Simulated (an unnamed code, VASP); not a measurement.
**Two plane-wave programs on Pt**

```
Pt
1.0
     2.75299    0.00000    0.00000
     0.00000    2.75299    0.00000
     0.00000    0.00000   31.57329
Pt
9
Cartesian
  0.0000 0.0000 8.0600
  1.3765 1.3765 9.9509
  0.0000 0.0000 11.8837
  1.3765 1.3765 13.8313
  0.0000 0.0000 15.7866
  1.3765 1.3765 17.7420
  0.0000 0.0000 19.6896
  1.3765 1.3765 21.6223
  0.0000 0.0000 23.5133
```

Alike in both runs: functional LDA; k mesh 12 × 12 × 1; no spin polarisation.

The unnamed code relaxed the structure, and its values are those at the end. VASP's run is a single point on that final structure, the one shown.

|  | VASP | unnamed code |
| --- | --- | --- |
| version | VASP 6.6.1 | unnamed code |
| potentials or method | VASP PAW LDA potentials, release 64 (Pt) | plane-wave PAW, scalar-relativistic |
| plane-wave cutoff (eV) | 520 | 420 |
| occupations | methfessel-paxton of order 1, width 0.1 eV | cold, width 0.1 eV |
| valence electrons in the cell | 90 | 162 |

|  | VASP | unnamed code | unnamed code less VASP |
| --- | --- | --- | --- |
| rms of the force components (eV/Å) | 0.012 | 0.001 | -0.0114 |
| work function, face that differs most (eV) | 6.08 | 6.08 | +0.001 |

LDA's correlation is that of Perdew and Zunger in VASP and of Perdew and Wang (1992) in the unnamed code. VASP's potentials hold 90 valence electrons a cell and the unnamed code's 162, so a difference there can come from the potentials and not from the codes.

Neither program's run includes spin-orbit coupling.

Cost of the runs:

- unnamed code: 49 s of wall time on 4 threads of an Intel Xeon at 2.7 GHz, started by `dft run input.yaml --threads 4 --pin off --max-ram 10240MiB --backend cpu --events-out ev --progress --plain --runs-dir out`.

Each time is that of a single run on a host shared with other jobs, which can slow it. The unnamed code's time covers its whole relaxation, of 5 steps. The unnamed code was a development build. These times show the scale of the cost.
